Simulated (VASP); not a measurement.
# Na2InCuBr6 (Fm-3m) in VASP: single point with PBE

Aim: the single point of Na2InCuBr6 with PBE.

Everything below comes from runs of VASP 6.6.1. Logs are shortened: lines on timing, memory, paths and dates and some standing lists are left out, and cuts for length are marked.

### Step 1. The cell of the first run

The structure is cubic, space group Fm-3m (No. 225). The conventional cell has a = 10.704 Å, b = 10.704 Å, c = 10.704 Å, α = 90.00°, β = 90.00°, γ = 90.00°. Within 5.0 Å of Na (site symmetry -43m) lie 12 Br at 3.78 Å and 4 In at 4.63 Å and 4 Cu at 4.63 Å. In (site symmetry m-3m) has 6 Br at 2.73 Å within 3.6 Å. Cu (site symmetry m-3m) has 6 Br at 2.62 Å within 3.5 Å. Br (site symmetry 4mm) has 1 Cu at 2.62 Å and 1 In at 2.73 Å within 3.5 Å.

### Step 2. Single point, PBE

INCAR

```
PREC = Accurate ; ENCUT = 600
EDIFF = 1E-6 ; ISMEAR = -1
SIGMA = 0.05 ; LREAL = F
LASPH = T ; NELM = 120
ALGO = Normal ; ISIF = 2
LWAVE = F ; LCHARG = F
GGA = PE ; NBANDS = 51
GGA_COMPAT = F
```

KPOINTS

```
Automatic mesh
0
Gamma
  3 3 3
```

POSCAR

```
Na2InCuBr6
1.0
    0.0000000000      5.3518860000      5.3518860000
    5.3518860000      0.0000000000      5.3518860000
    5.3518860000      5.3518860000      0.0000000000
Na In Cu Br
2 1 1 6
Direct
    0.7500000000      0.7500000000      0.7500000000
    0.2500000000      0.2500000000      0.2500000000
    0.0000000000      0.0000000000      0.0000000000
    0.5000000000      0.5000000000      0.5000000000
    0.7448360000      0.2551640000      0.2551640000
    0.2551640000      0.2551640000      0.7448360000
    0.2551640000      0.7448360000      0.7448360000
    0.2551640000      0.7448360000      0.2551640000
    0.7448360000      0.2551640000      0.7448360000
    0.7448360000      0.7448360000      0.2551640000
```

Potentials or basis: VASP PAW PBE potentials, release 64 (Na_pv, In_d, Cu, Br).

The run is started by

```sh
$ cat potpaw_PBE.64/Na_pv/POTCAR potpaw_PBE.64/In_d/POTCAR potpaw_PBE.64/Cu/POTCAR potpaw_PBE.64/Br/POTCAR > POTCAR
$ mpirun -np 1 vasp_std > vasp.out
```

OUTCAR:

```text
PREC = Accurate
   ENCUT = 600
   EDIFF = 1E-6
   ISMEAR = -1
   LREAL = F
   LASPH = T
   NELM = 120
   ISIF = 2
   GGA = PE

 ion  position               nearest neighbor table
   1  0.750  0.750  0.750-
   2  0.250  0.250  0.250-
   3  0.000  0.000  0.000-   5 2.73   6 2.73   7 2.73   8 2.73   9 2.73  10 2.73
   4  0.500  0.500  0.500-   5 2.62   6 2.62   7 2.62   8 2.62   9 2.62  10 2.62
   5  0.745  0.255  0.255-   4 2.62   3 2.73
   6  0.255  0.255  0.745-   4 2.62   3 2.73
   7  0.255  0.745  0.745-   4 2.62   3 2.73
   8  0.255  0.745  0.255-   4 2.62   3 2.73
   9  0.745  0.255  0.745-   4 2.62   3 2.73
  10  0.745  0.745  0.255-   4 2.62   3 2.73

  LATTYP: Found a face centered cubic cell.
 ALAT       =    10.7037720000

  Lattice vectors:

 A1 = (   0.0000000000,   5.3518860000,   5.3518860000)
 A2 = (   5.3518860000,   0.0000000000,   5.3518860000)
 A3 = (   5.3518860000,   5.3518860000,   0.0000000000)

Analysis of symmetry for initial positions (statically):
=====================================================================
 Subroutine PRICEL returns:
 Original cell was already a primitive cell.

 Routine SETGRP: Setting up the symmetry group for a
 face centered cubic supercell.

 Subroutine GETGRP returns: Found 48 space group operations
 (whereof 48 operations were pure point group operations)
 out of a pool of 48 trial point group operations.

The static configuration has the point symmetry O_h .

Analysis of symmetry for dynamics (positions and initial velocities):
=====================================================================
 Subroutine PRICEL returns:
 Original cell was already a primitive cell.

 Routine SETGRP: Setting up the symmetry group for a
 face centered cubic supercell.

 Subroutine GETGRP returns: Found 48 space group operations
 (whereof 48 operations were pure point group operations)
 out of a pool of 48 trial point group operations.

The dynamic configuration has the point symmetry O_h .

 Subroutine INISYM returns: Found 48 space group operations
 (whereof 48 operations are pure point group operations),
 and found     1 'primitive' translations

----------------------------------------------------------------------------------------

                                     Primitive cell

  volume of cell :     306.5848

  direct lattice vectors                    reciprocal lattice vectors
     0.000000000  5.351886000  5.351886000    -0.093425009  0.093425009  0.093425009
     5.351886000  0.000000000  5.351886000     0.093425009 -0.093425009  0.093425009
     5.351886000  5.351886000  0.000000000     0.093425009  0.093425009 -0.093425009

  length of vectors
     7.568709765  7.568709765  7.568709765     0.161816863  0.161816863  0.161816863

  position of ions in fractional coordinates (direct lattice)
     0.750000000  0.750000000  0.750000000
     0.250000000  0.250000000  0.250000000
     0.000000000  0.000000000  0.000000000
     0.500000000  0.500000000  0.500000000
     0.744836000  0.255164000  0.255164000
     0.255164000  0.255164000  0.744836000
     0.255164000  0.744836000  0.744836000
     0.255164000  0.744836000  0.255164000
     0.744836000  0.255164000  0.744836000
     0.744836000  0.744836000  0.255164000

  ion indices of the primitive-cell ions
   primitive index   ion index
                 1           1
                 2           2
                 3           3
                 4           4
                 5           5
                 6           6
                 7           7
                 8           8
                 9           9
                10          10

----------------------------------------------------------------------------------------

 KPOINTS: Automatic mesh

Automatic generation of k-mesh.
 Grid dimensions read from file:
 generate k-points for:    3    3    3

 Generating k-lattice:

  Cartesian coordinates                     Fractional coordinates (reciprocal lattice)
    -0.031141670  0.031141670  0.031141670     0.333333333  0.000000000  0.000000000
     0.031141670 -0.031141670  0.031141670     0.000000000  0.333333333  0.000000000
     0.031141670  0.031141670 -0.031141670     0.000000000  0.000000000  0.333333333

  Length of vectors
     0.053938954  0.053938954  0.053938954

  Shift w.r.t. Gamma in fractional coordinates (k-lattice)
     0.000000000  0.000000000  0.000000000

 Subroutine IBZKPT returns following result:
 ===========================================

 Found      4 irreducible k-points:

 Following reciprocal coordinates:
            Coordinates               Weight
  0.000000  0.000000  0.000000      1.000000
  0.333333  0.000000  0.000000      8.000000
  0.333333  0.333333  0.000000      6.000000
 -0.333333  0.333333  0.000000     12.000000
   k-points           NKPTS =      4   k-points in BZ     NKDIM =      4   number of bands    NBANDS=     51
   number of dos      NEDOS =    301   number of ions     NIONS =     10
   total plane-waves  NPLWV = 216000
   dimension x,y,z NGX =    60 NGY =   60 NGZ =   60
   dimension x,y,z NGXF=   120 NGYF=  120 NGZF=  120
   ions per type =               2   1   1   6
   NGX,Y,Z   is equivalent  to a cutoff of  13.18, 13.18, 13.18 a.u.
   NGXF,Y,Z  is equivalent  to a cutoff of  26.36, 26.36, 26.36 a.u.
 SYSTEM =  unknown system
   PREC   = accura    normal or accurate (medium, high low for compatibility)
   ISTART =      0    job   : 0-new  1-cont  2-samecut
   ICHARG =      2    charge: 1-file 2-atom 10-const
   ISPIN  =      1    spin polarized calculation?
   LNONCOLLINEAR =      F non collinear calculations
   LSORBIT =      F    spin-orbit coupling
   LASPH  =      T    aspherical Exc in radial PAW
   ENCUT  =  600.0 eV  44.10 Ry    6.64 a.u.  15.12 15.12 15.12*2*pi/ulx,y,z
   NELM   =    120;   NELMIN=  2; NELMDL= -5     # of ELM steps
   EDIFF  = 0.1E-05   stopping-criterion for ELM
   LREAL  =      F    real-space projection
   EDIFFG = 0.1E-04   stopping-criterion for IOM
   NSW    =      0    number of steps for IOM
   IBRION =     -1    ionic relax: 0-MD 1-quasi-New 2-CG
   NFREE  =      0    steps in history (QN), initial steepest desc. (CG)
   ISIF   =      2    stress and relaxation
   ISYM   =      2    0-nonsym 1-usesym 2-fastsym
   POTIM  = 0.5000    time-step for ionic-motion
   TEBEG  =    0.0;   TEEND  =   0.0 temperature during run
   PSTRESS=    0.0 pullay stress
   NELECT =      80.0000    total number of electrons
   NUPDOWN=      -1.0000    fix difference up-down
   EMIN   =  10.00;   EMAX   =-10.00  energy-range for DOS
   EFERMI =   0.00;   METHOD = LEGACY
   ISMEAR =    -1;   SIGMA  =   0.05  broadening in eV -4-tet -1-fermi 0-gaus
   EFERMI_NEDOS =   21; number of points for ismear=-14 and -15
   IALGO  =     38    algorithm
   IMIX   =      4    mixing-type and parameters
     AMIX     =   0.40;   BMIX     =  1.00
     AMIX_MAG =   1.60;   BMIX_MAG =  1.00
  volume/ion in A,a.u.               =      30.66       206.89
  Fermi-wavevector in a.u.,A,eV,Ry     =   1.046136  1.976910 14.890211  1.094400
  Thomas-Fermi vector in A             =   2.180961
   LORBIT       =      0    0 simple, 1 ext, 2 COOP (PROOUT), +10 PAW based schemes
   GGA     = PE    functional components
   LHFCALC =     F    Hartree Fock is set to
   AEXX    =    0.0000 exact exchange contribution
   IVDW    =     0    specifies the selected vdW correction
   LEPSILON=     F    determine dielectric tensor
   LRPA    =     F    only Hartree local field effects (RPA)
 non-spin polarized calculation
  energy-cutoff  :      600.00
  volume of cell :      306.58
 maximum number of plane-waves:     10249
   NGX = 31   NGY = 31   NGZ = 31

 number of electron      80.0000003 magnetization

 Free energy of the ion-electron system (eV)
  ---------------------------------------------------
  ext. energy  EPLUGINS =         0.00000000
  ---------------------------------------------------
  free energy    TOTEN  =       -27.42742787 eV

  energy without entropy =      -27.41615512  energy(sigma->0) =      -27.42179150

 E-fermi :   1.3049     XC(G=0):  -7.8664

 val. band max:        1.2111101574   @ k =   0.0000   0.0000   0.0000
 cond. band min:       1.8242966661   @ k =   0.3333   0.0000   0.0000
 fundamental gap:      0.6131865088
 Fermi energy:         1.3049455794

 k-point     1 :       0.0000    0.0000    0.0000
  band No.  band energies     occupation
      1     -23.3536      2.00000
      2     -23.3536      2.00000
      3     -23.3536      2.00000
      4     -23.3535      2.00000
      5     -23.3535      2.00000
      6     -23.3535      2.00000
[... 43 lines left out ...]
     50       7.9425      0.00000
     51       7.9425      0.00000

 k-point     2 :       0.3333    0.0000    0.0000
  band No.  band energies     occupation
      1     -23.3536      2.00000
      2     -23.3536      2.00000
      3     -23.3536      2.00000
      4     -23.3535      2.00000
      5     -23.3535      2.00000
      6     -23.3535      2.00000
[... 43 lines left out ...]
     50       7.5673      0.00000
     51       8.2186      0.00000

 k-point     3 :       0.3333    0.3333    0.0000
  band No.  band energies     occupation
      1     -23.3536      2.00000
      2     -23.3536      2.00000
      3     -23.3536      2.00000
      4     -23.3535      2.00000
      5     -23.3535      2.00000
      6     -23.3535      2.00000
[... 43 lines left out ...]
     50       7.7019      0.00000
     51       8.0070      0.00000

 k-point     4 :      -0.3333    0.3333    0.0000
  band No.  band energies     occupation
      1     -23.3537      2.00000
      2     -23.3536      2.00000
      3     -23.3536      2.00000
      4     -23.3535      2.00000
      5     -23.3535      2.00000
      6     -23.3534      2.00000
[... 43 lines left out ...]
     50       7.3757      0.00000
     51       7.4099      0.00000

------------------------ aborting loop because EDIFF is reached ----------------------------------------

  FORCE on cell =-STRESS in cart. coord.  units (eV):
  Direction    XX          YY          ZZ          XY          YZ          ZX
  --------------------------------------------------------------------------------------
  -------------------------------------------------------------------------------------
  Total       -0.2543489     -0.2543489     -0.2543489      0.0000000      0.0000000     -0.0000000
  in kB       -1.3291986     -1.3291986     -1.3291986      0.0000000      0.0000000     -0.0000000
  external PRESSURE =      -1.3291986 kB  Pullay stress =       0.0000000 kB

 VOLUME and BASIS-vectors are now :
 -----------------------------------------------------------------------------
  energy-cutoff  :      600.00
  volume of cell :      306.58
      direct lattice vectors                 reciprocal lattice vectors
     0.000000000  5.351886000  5.351886000    -0.093425009  0.093425009  0.093425009
     5.351886000  0.000000000  5.351886000     0.093425009 -0.093425009  0.093425009
     5.351886000  5.351886000  0.000000000     0.093425009  0.093425009 -0.093425009

 POSITION                                       TOTAL-FORCE (eV/Angst)
 -----------------------------------------------------------------------------------
      8.02783      8.02783      8.02783         0.000000     -0.000000     -0.000000
      2.67594      2.67594      2.67594        -0.000000     -0.000000      0.000000
      0.00000      0.00000      0.00000         0.000000     -0.000000      0.000000
      5.35189      5.35189      5.35189         0.000000     -0.000000     -0.000000
      2.73122      5.35189      5.35189        -0.037842     -0.000000      0.000000
      5.35189      5.35189      2.73122         0.000000     -0.000000     -0.037842
      7.97255      5.35189      5.35189         0.037842     -0.000000      0.000000
      5.35189      2.73122      5.35189         0.000000     -0.037842      0.000000
      5.35189      7.97255      5.35189         0.000000      0.037842      0.000000
      5.35189      5.35189      7.97255         0.000000     -0.000000      0.037842
 -----------------------------------------------------------------------------------
    total drift:                               -0.000000      0.000000      0.000000

  FREE ENERGIE OF THE ION-ELECTRON SYSTEM (eV)
  ---------------------------------------------------
  free  energy   TOTEN  =       -27.4274278686 eV

  energy  without entropy=      -27.4161551239  energy(sigma->0) =      -27.42179150
```

It took 5 min on 1 thread of Intel Xeon 8481C, shared host; peak memory 0.55 GiB.

Results:

- Free energy: -27.4274 eV
- Pressure: -0.1 GPa
- Largest force: 0.038 eV/Å
- Band gap on the k mesh: zero (filled and empty bands touch)

Forces in eV/Å, atoms in the order of the input:
```
Na   0.000  0.000  0.000
Na   0.000  0.000  0.000
In   0.000  0.000  0.000
Cu   0.000  0.000  0.000
Br  -0.038  0.000  0.000
Br   0.000  0.000 -0.038
Br   0.038  0.000  0.000
Br   0.000 -0.038  0.000
Br   0.000  0.038  0.000
Br   0.000  0.000  0.038
```

Levels at points of the mesh, in eV from the Fermi level:
| k point | band 36 | band 37 | band 38 | band 39 | band 40 | band 41 | band 42 | band 43 | band 44 | band 45 |
| --- | --- | --- | --- | --- | --- | --- | --- | --- | --- | --- |
| (0.00, 0.00, 0.00) | -1.14 | -1.14 | -1.14 | -0.89 | -0.09 | -0.09 | 2.09 | 2.80 | 3.99 | 3.99 |

Caveat: spin-orbit coupling is left out, which moves the levels of the heavy elements.

The gap in the log of VASP goes by the Fermi energy; the results here count the filled bands.